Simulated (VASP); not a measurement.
Ta5C:

```
Ta C
1.0
     0.00000    3.69533    3.69533
     3.69533    0.00000    3.69533
     3.69533    3.69533    0.00000
Ta C
5 1
Direct
  0.25000 0.25000 0.25000
  0.12616 0.62461 0.62461
  0.62461 0.62461 0.62461
  0.62461 0.62461 0.12616
  0.62461 0.12616 0.62461
  0.00000 0.00000 0.00000
```

The cell was generated, and may not be a known phase.

```yaml
Program: VASP 6.6.1
Task: relaxation of cell and atoms
Functional: PBE
Potentials_or_basis: VASP PAW PBE potentials, release 64 (Ta_pv, C)
Cutoff: 600 eV
k_mesh: 4 × 4 × 4
Occupations: gaussian, width 0.1 eV
Spin: no spin polarisation
```

At the start: pressure 16.9 GPa; volume 16.82 Å³/atom.

Task: Where does the relaxation end?

Result: Over 7 steps the energy falls by 87.6 meV/atom and the volume is 18.51 Å³/atom (+10.0 %); space group F-43m (No. 216, to 0.1 Å) before and after.

The path:
```
step  energy change (eV)  largest force (eV/Å)  pressure (GPa)  volume (Å³)
   1              0.0000                0.7311           16.90       100.92
   2              0.5221                0.2767          -16.45       129.13
   3             -0.5246                0.0863           -0.65       111.69
   4             -0.5254                0.1013           -0.14       111.30
   5             -0.5253                0.1094            0.14       111.08
   6             -0.5252                0.1017            0.35       110.98
   7             -0.5257                0.0092            0.24       111.03
```

Final structure:
```
Ta C
1.0
     0.00000    3.81484    3.81484
     3.81484    0.00000    3.81484
     3.81484    3.81484    0.00000
Ta C
5 1
Direct
  0.25000 0.25000 0.25000
  0.13014 0.62329 0.62329
  0.62329 0.62329 0.62329
  0.62329 0.62329 0.13014
  0.62329 0.13014 0.62329
  0.00000 0.00000 0.00000
```

Caveat: the k points lie up to 0.36 Å⁻¹ apart in the final cell, too coarse for converged energies and pressures of a metal.

The PBE cell relaxation behind this (6 atoms in its input) took 2 min of wall time on one MPI rank of Intel Xeon 6975P-C (Granite Rapids). The command was `mpirun -np 1 vasp_std > vasp.out`. The host was shared with other jobs, which can slow a run.
